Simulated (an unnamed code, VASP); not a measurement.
**Li4NbO4: VASP beside the unnamed code**

```
Li Nb O
1.0
    -3.81195    3.81195    1.63010
     3.81195   -3.81195    1.63010
     3.81195    3.81195   -1.63010
Li Nb O
4 1 4
Direct
  0.44040 0.23701 0.67741
  0.84267 0.33415 0.17683
  0.15733 0.66585 0.82317
  0.66585 0.84267 0.50852
  0.00000 0.00000 0.00000
  0.75893 0.07971 0.83864
  0.92029 0.75893 0.67922
  0.07971 0.24107 0.32078
  0.24107 0.92029 0.16136
```

Alike in both runs: task single point; functional PBEsol; k mesh 10 × 10 × 10; occupations gaussian, width 0.05 eV; no spin polarisation.

```csv
,VASP,unnamed code
version,VASP 6.6.1,unnamed code
potentials or method,"VASP PAW PBE potentials, release 64 (Li_sv, Nb_sv, O)","scalar-relativistic, plane waves, PAW"
plane-wave cutoff (eV),520,420
valence electrons in the cell,49,49
```

```csv
,VASP,unnamed code,unnamed code less VASP
rms of the force components (eV/Å),0.920,0.916,-0.0039
```

VASP's potentials were made for PBE, not for PBEsol, and the unnamed code warns of the same on its side. Atom by atom the forces differ by 0.015 eV/Å (rms over components).

Noted on VASP's run: the cutoff is under 1.25 times that of the potentials, so the pressure is a little rough.

Time and hardware:

|  | VASP | unnamed code |
| --- | --- | --- |
| wall time | not given | 19 s |
| run on | 1 core | 4 threads |
| processor | virtual AMD Turin | Arm Neoverse V2 |
| launch command | `mpirun -np 1 vasp_std > vasp.out` | `dft run input.yaml --threads 4 --pin off --max-ram 8192MiB --backend cpu --events-out ev --progress --plain --runs-dir out` |

Each run was timed once on a shared host, so it is rough. A run may also have computed things that aren't shown. The unnamed code was a development build. These times show the scale of the cost.
